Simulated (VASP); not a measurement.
# CdAg3 in VASP: single point with PBE

Aim: the single point of CdAg3 with PBE.

Program: VASP 6.6.1. These are calculated values, not measurements. Logs are shortened: lines on timing, memory, paths and dates and some standing lists are left out, and cuts for length are marked.

## 1. The cell of the first run

The cell holds a sheet with vacuum, 4 atoms: a = 5.625 Å, b = 5.625 Å, c = 23.800 Å, α = 90.00°, β = 90.00°, γ = 120.00°.

The cell was generated, and may not be a known phase.

## 2. Single point, PBE

Input file INCAR:

```
SYSTEM = CdAg3
PREC = Accurate
ENCUT = 400
EDIFF = 1E-6
ISMEAR = 0
SIGMA = 0.1
LREAL = .False.
LASPH = .True.
NELM = 120
ALGO = Normal
ISIF = 2
LWAVE = .False.
LCHARG = .True.
LDIPOL = .True.
IDIPOL = 3
DIPOL = 0.5 0.5 0.294
GGA = PE
LELF = .True.
LVHAR = .True.
LVACPOTAV = .True.
NBANDS = 30
GGA_COMPAT = .False.
NELMDL = -8
```

Input file KPOINTS:

```
Automatic mesh
0
Gamma
  6 6 1
  0 0 0
```

Input file POSCAR:

```
CdAg3
1.0
    5.6251871828     -0.0000002331      0.0000000000
   -2.8125933896      4.8715551179      0.0000000000
    0.0000000000      0.0000000000     23.8000000000
Cd Ag
1 3
Direct
    0.0000000000      0.0000000000      0.2941176471
    0.5007814717      0.0000000000      0.2941176471
    0.0000000000      0.5007814717      0.2941176471
    0.4992185283      0.4992185283      0.2941176471
```

Potentials or basis: VASP PAW PBE potentials, release 64 (Cd, Ag).

Run with:

```console
$ cat potpaw_PBE.64/Cd/POTCAR potpaw_PBE.64/Ag/POTCAR > POTCAR
$ mpirun -np 1 vasp_std > vasp.out
```

OUTCAR:

```text
SYSTEM = CdAg3
   PREC = Accurate
   ENCUT = 400
   EDIFF = 1E-6
   ISMEAR = 0
   LREAL = .False.
   LASPH = .True.
   NELM = 120
   ISIF = 2
   GGA = PE
   NELMDL = -8

 ion  position               nearest neighbor table
   1  0.000  0.000  0.294-   4 2.81   2 2.81   3 2.81   4 2.82   2 2.82   3 2.82
   2  0.501  0.000  0.294-   1 2.81   3 2.81   3 2.81   4 2.81   4 2.81   1 2.82
   3  0.000  0.501  0.294-   1 2.81   2 2.81   2 2.81   4 2.81   4 2.81   1 2.82
   4  0.499  0.499  0.294-   1 2.81   3 2.81   3 2.81   2 2.81   2 2.81   1 2.82

  LATTYP: Found a hexagonal cell.
 ALAT       =     5.6251871828
 C/A-ratio  =     4.2309703174

  Lattice vectors:

 A1 = (   5.6251871828,  -0.0000002331,   0.0000000000)
 A2 = (  -2.8125933896,   4.8715551179,   0.0000000000)
 A3 = (   0.0000000000,   0.0000000000,  23.8000000000)

Analysis of symmetry for initial positions (statically):
=====================================================================
 Subroutine PRICEL returns:
 Original cell was already a primitive cell.

 Routine SETGRP: Setting up the symmetry group for a
 hexagonal supercell.

 Subroutine GETGRP returns: Found 12 space group operations
 (whereof  6 operations were pure point group operations)
 out of a pool of 24 trial point group operations.

The static configuration has the point symmetry C_3v.
 The point group associated with its full space group is D_3h.

Analysis of symmetry for dynamics (positions and initial velocities):
=====================================================================
 Subroutine PRICEL returns:
 Original cell was already a primitive cell.

 Routine SETGRP: Setting up the symmetry group for a
 hexagonal supercell.

 Subroutine GETGRP returns: Found 12 space group operations
 (whereof  6 operations were pure point group operations)
 out of a pool of 24 trial point group operations.

The dynamic configuration has the point symmetry C_3v.
 The point group associated with its full space group is D_3h.

 Subroutine INISYM returns: Found 12 space group operations
 (whereof  6 operations are pure point group operations),
 and found     1 'primitive' translations

----------------------------------------------------------------------------------------

                                     Primitive cell

[... 77 lines left out ...]
   LREAL  =      F    real-space projection
   EDIFFG = 0.1E-04   stopping-criterion for IOM
   NSW    =      0    number of steps for IOM
   IBRION =     -1    ionic relax: 0-MD 1-quasi-New 2-CG
   NFREE  =      0    steps in history (QN), initial steepest desc. (CG)
   ISIF   =      2    stress and relaxation
   ISYM   =      2    0-nonsym 1-usesym 2-fastsym
   POTIM  = 0.5000    time-step for ionic-motion
   TEBEG  =    0.0;   TEEND  =   0.0 temperature during run
   PSTRESS=    0.0 pullay stress
   NELECT =      45.0000    total number of electrons
   NUPDOWN=      -1.0000    fix difference up-down
   EMIN   =  10.00;   EMAX   =-10.00  energy-range for DOS
   EFERMI =   0.00;   METHOD = LEGACY
   ISMEAR =     0;   SIGMA  =   0.10  broadening in eV -4-tet -1-fermi 0-gaus
   EFERMI_NEDOS =   21; number of points for ismear=-14 and -15
   IALGO  =     38    algorithm
   IMIX   =      4    mixing-type and parameters
     AMIX     =   0.40;   BMIX     =  1.00
     AMIX_MAG =   1.60;   BMIX_MAG =  1.00
  volume/ion in A,a.u.               =     163.05      1100.32
  Fermi-wavevector in a.u.,A,eV,Ry     =   0.671457  1.268871  6.134256  0.450855
  Thomas-Fermi vector in A             =   1.747283
   LORBIT       =      0    0 simple, 1 ext, 2 COOP (PROOUT), +10 PAW based schemes
   GGA     = PE    functional components
   LHFCALC =     F    Hartree Fock is set to
   AEXX    =    0.0000 exact exchange contribution
   IVDW    =     0    specifies the selected vdW correction
   LEPSILON=     F    determine dielectric tensor
   LRPA    =     F    only Hartree local field effects (RPA)
 non-spin polarized calculation
 Gauss-broadening in eV      SIGMA  =   0.10
  energy-cutoff  :      400.00
  volume of cell :      652.20
 maximum number of plane-waves:     11890
 NGX is ok and might be reduce to    40

 dipolmoment           0.000000      0.000000     -0.000006 electrons x Angstroem

 number of electron      45.0000005 magnetization

 dipolmoment           0.000000      0.000000      0.000001 electrons x Angstroem

 Free energy of the ion-electron system (eV)
  ---------------------------------------------------
  ext. energy  EPLUGINS =         0.00000000
  ---------------------------------------------------
  free energy    TOTEN  =        -7.52240350 eV

  energy without entropy =       -7.51651445  energy(sigma->0) =       -7.51945898

 E-fermi :  -2.9980     XC(G=0):  -1.9302

 val. band max:       -3.0664501979   @ k =   0.1667  -0.0000   0.0000
 cond. band min:      -2.5619576597   @ k =   0.0000   0.0000   0.0000
 fundamental gap:      0.5044925382
 Fermi energy:        -2.9980431356

 k-point     1 :       0.0000    0.0000    0.0000
  band No.  band energies     occupation
      1     -11.6646      2.00000
      2     -11.6646      2.00000
      3     -11.6177      2.00000
      4     -11.3975      2.00000
      5     -11.3975      2.00000
      6      -8.9089      2.00000
[... 220 lines left out ...]
     29       2.4524      0.00000
     30       2.8749      0.00000

------------------------ aborting loop because EDIFF is reached ----------------------------------------

  FORCE on cell =-STRESS in cart. coord.  units (eV):
  Direction    XX          YY          ZZ          XY          YZ          ZX
  --------------------------------------------------------------------------------------
  -------------------------------------------------------------------------------------
  Total        0.4078901      0.4078901     -0.2725329     -0.0000000      0.0000000      0.0000000
  in kB        1.0020103      1.0020103     -0.6694961     -0.0000000      0.0000000      0.0000000
  external PRESSURE =       0.4448415 kB  Pullay stress =       0.0000000 kB

 VOLUME and BASIS-vectors are now :
 -----------------------------------------------------------------------------
  energy-cutoff  :      400.00
  volume of cell :      652.20
      direct lattice vectors                 reciprocal lattice vectors
     5.625187183 -0.000000233  0.000000000     0.177771866  0.102636625  0.000000000
    -2.812593390  4.871555118  0.000000000     0.000000009  0.205273265  0.000000000
     0.000000000  0.000000000 23.800000000     0.000000000  0.000000000  0.042016807

 POSITION                                       TOTAL-FORCE (eV/Angst)
 -----------------------------------------------------------------------------------
      0.00000      0.00000      7.00000        -0.000000     -0.000000      0.000000
      2.81699     -0.00000      7.00000        -0.018859      0.000000     -0.000000
     -1.40849      2.43958      7.00000         0.009429     -0.016332      0.000000
      1.40410      2.43197      7.00000         0.009429      0.016332     -0.000000
 -----------------------------------------------------------------------------------
    total drift:                               -0.000000     -0.000000      0.000126

  FREE ENERGIE OF THE ION-ELECTRON SYSTEM (eV)
  ---------------------------------------------------
  free  energy   TOTEN  =        -7.5224035038 eV

  energy  without entropy=       -7.5165144506  energy(sigma->0) =       -7.51945898

 vacuum level on the upper side and lower side of the slab         1.203         1.203
```

OSZICAR:

```text
N       E                     dE             d eps       ncg     rms          rms(c)
DAV:   1     0.322449724472E+03    0.32245E+03   -0.12604E+04   420   0.862E+02
DAV:   2     0.196433267930E+02   -0.30281E+03   -0.28267E+03   600   0.204E+02
DAV:   3    -0.758683561288E+01   -0.27230E+02   -0.26841E+02   494   0.736E+01
[... 16 lines left out ...]
DAV:  20    -0.752234827497E+01   -0.75846E-04   -0.27289E-06   342   0.441E-03    0.972E-04
DAV:  21    -0.752239410306E+01   -0.45828E-04   -0.27343E-06   348   0.364E-03    0.367E-04
DAV:  22    -0.752239942720E+01   -0.53241E-05   -0.95319E-08   328   0.103E-03    0.216E-04
DAV:  23    -0.752240296495E+01   -0.35377E-05   -0.11919E-07   322   0.919E-04    0.601E-05
DAV:  24    -0.752240350385E+01   -0.53890E-06   -0.10194E-08   328   0.295E-04
   1 F= -.75224035E+01 E0= -.75194590E+01  d E =-.588905E-02
```

stdout:

```text
POSCAR found type information on POSCAR CdAg
 POSCAR found :  2 types and       4 ions
 scaLAPACK will be used
 LDA part: xc-table for (Slater+PW92), standard interpolation
 POSCAR, INCAR and KPOINTS ok, starting setup
 FFT: planning ... GRIDC
 FFT: planning ... GRID_SOFT
 FFT: planning ... GRID
 WAVECAR not read
 entering main loop
 -----------------------------------------------------------------------------
|                                                                             |
|           W    W    AA    RRRRR   N    N  II  N    N   GGGG   !!!           |
|           W    W   A  A   R    R  NN   N  II  NN   N  G    G  !!!           |
|           W    W  A    A  R    R  N N  N  II  N N  N  G       !!!           |
|           W WW W  AAAAAA  RRRRR   N  N N  II  N  N N  G  GGG   !            |
|           WW  WW  A    A  R   R   N   NN  II  N   NN  G    G                |
|           W    W  A    A  R    R  N    N  II  N    N   GGGG   !!!           |
|                                                                             |
|     Did not find any points to average over, which means that no vacuum     |
|     field-free region was found. Please increase the size of  your cell     |
|     in the dimension of the dipole correction to obtain accurate            |
|     workfunction values.                                                    |
|                                                                             |
 -----------------------------------------------------------------------------
```

Run time: 3.2 min. Hardware: 1 thread of AMD EPYC (Zen 3), shared host; peak memory 0.51 GiB.

What came out:

```
Free energy            : -7.5224 eV
Largest force          : 0.019 eV/Å
Band gap on the k mesh : zero (an odd number of electrons rules out a gap without spin polarisation)
```

Forces on the atoms (eV/Å):
```
Cd   0.000  0.000  0.000
Ag  -0.019  0.000  0.000
Ag   0.009 -0.016  0.000
Ag   0.009  0.016  0.000
```

Levels at points of the mesh, in eV from the Fermi level:
```tsv
k point	band 18	band 19	band 20	band 21	band 22	band 23	band 24	band 25	band 26	band 27
(0.00, 0.00, 0.00)	-3.07	-3.01	-3.01	-2.32	0.44	1.05	1.05	1.90	3.44	3.90
(0.50, 0.00, 0.00)	-3.37	-3.12	-3.12	-2.96	-2.60	0.85	1.17	2.43	2.75	5.38
```

The gap in the log of VASP goes by the Fermi energy; the results here count the filled bands.